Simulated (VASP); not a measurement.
Write the native input for VASP 6.6.1 that does the following.

```yaml
Task: single point
Functional: r2SCAN
Potentials_or_basis: VASP PAW PBE potentials, release 64 (Hf_pv, N)
Cutoff: 520 eV
k_mesh: 18 × 18 × 8
Occupations: gaussian, width 0.1 eV
Spin: no spin polarisation
Dipole_correction: no
Further_INCAR_settings: ALGO = Normal; EDIFF = 1e-07; NBANDS = 23
```

HfN:

```xyz
4
Lattice="3.1594 0.0000 0.0000 -1.5797 2.7361 0.0000 0.0000 0.0000 5.4508" Properties=species:S:1:pos:R:3 pbc="T T T"
Hf    1.5797    0.9120    4.0881
Hf    0.0000    1.8241    1.3627
N     0.0000    0.0000    0.0000
N     0.0000    0.0000    2.7254
```

One way to write it, as run:

POSCAR

```
HfN
1.0
    3.1593699056      0.0000000000      0.0000000000
   -1.5796849528      2.7360945982      0.0000000000
    0.0000000000      0.0000000000      5.4508227252
Hf N
2 2
Direct
    0.6666666667      0.3333333333      0.7500000000
    0.3333333333      0.6666666667      0.2500000000
    0.0000000000      0.0000000000      0.0000000000
    0.0000000000      0.0000000000      0.5000000000
```

INCAR.step1

```
SYSTEM = HfN
ALGO = Normal ; EDIFF = 1E-4
ENCUT = 520 ; GGA = PE
ISMEAR = 0 ; LASPH = .TRUE.
LCHARG = .FALSE. ; LREAL = .FALSE.
LWAVE = .TRUE. ; NBANDS = 23
NELM = 80 ; PREC = Accurate
SIGMA = 0.1
```

INCAR.step2

```
SYSTEM = HfN
ALGO = Normal ; EDIFF = 1E-7
ENCUT = 520 ; ISIF = 2
ISMEAR = 0 ; ISTART = 1
LASPH = .TRUE. ; LCHARG = .FALSE.
LMIXTAU = .TRUE. ; LREAL = .FALSE.
LWAVE = .FALSE. ; METAGGA = R2SCAN
NBANDS = 23 ; NELM = 80
PREC = Accurate ; SIGMA = 0.1
```

KPOINTS

```
k-points
0
G
  18 18 8
  0 0 0
```

Potentials or basis: VASP PAW PBE potentials, release 64 (Hf_pv, N).

The run is started by

```sh
$ cat potpaw_PBE.64/Hf_pv/POTCAR potpaw_PBE.64/N/POTCAR > POTCAR
$ cp INCAR.step1 INCAR
$ mpirun -np 1 vasp_std > vasp.out
$ cp INCAR.step2 INCAR
$ mpirun -np 1 vasp_std > vasp.out
```

It gave:

```
Pressure               : -6.4 GPa
Band gap on the k mesh : zero (bands 15 and 16 overlap by 2.40 eV)
```

Caveat: the cell stands under tension; the PAW data sets were made with another functional, which shifts forces and pressure a little; spin-orbit coupling is left out, which moves the levels of the heavy elements.

Wall time 16 min on 1 thread of Oxide Virtual Turin-like Processor (shared host), peak memory 0.26 GiB.
